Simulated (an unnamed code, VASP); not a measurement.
**Na3LiB5: VASP beside the unnamed code**

```
Na Li B
1.0
     5.58448    0.00000    0.00000
    -2.79224    4.83630    0.00000
     0.00000    0.00000    4.34769
Na Li B
3 1 5
Cartesian
  3.3200 0.0000 0.0000
  -1.6600 2.8752 0.0000
  1.1322 1.9611 0.0000
  0.0000 0.0000 0.0000
  2.1586 0.0000 2.1738
  -1.0793 1.8694 2.1738
  1.7129 2.9669 2.1738
  0.0000 3.2242 2.1738
  2.7922 1.6121 2.1738
```

Change from the starting cell: species swapped into the Tm3Ga5Ni type (P-62m, No. 189).

Alike in both runs: task relaxation of cell and atoms; functional PBE; k mesh 12 × 12 × 10; occupations gaussian, width 0.1 eV; no spin polarisation.

|  | VASP | unnamed code |
| --- | --- | --- |
| version | VASP 6.6.1 | unnamed code |
| potentials or method | VASP PAW PBE potentials, release 64 (Na_pv, Li_sv, B) | scalar-relativistic, plane waves, PAW |
| plane-wave cutoff (eV) | 600 | 420 |
| valence electrons in the cell | 39 | 45 |

|  | VASP | unnamed code | unnamed code less VASP |
| --- | --- | --- | --- |
| gap on the k mesh at the Fermi level, each at its own relaxed structure (eV) | none | none | - |
| relaxed volume (Å³/atom) | 13.05 | 13.04 | -0.009 |
| relaxed length of the cell vector where the two differ most in proportion (Å) | 5.583 | 5.581 | -0.0017 |

A gap of «none» marks a metal or a gap that the smearing closes. VASP's potentials hold 39 valence electrons a cell and the unnamed code's 45, so a difference there can come from the potentials and not from the codes.

Noted on VASP's run: the cutoff is under 1.25 times that of the potentials, so the pressure is a little rough.

Cost of the runs:

|  | VASP | unnamed code |
| --- | --- | --- |
| wall time | not given | 177 s |
| run on | 1 core | 1 thread |
| processor | Intel Xeon 8259CL | Arm Neoverse V1 |
| launch command | `mpirun -np 1 vasp_std > vasp.out` | `dft run input.yaml --threads 1 --pin off --max-ram 2560MiB --backend cpu --events-out ev --progress --plain --runs-dir out` |

Each time is that of a single run on a shared host, so it is rough. The unnamed code's time covers its whole relaxation, of 4 steps. The unnamed code was a development build. These times show the scale of the cost.
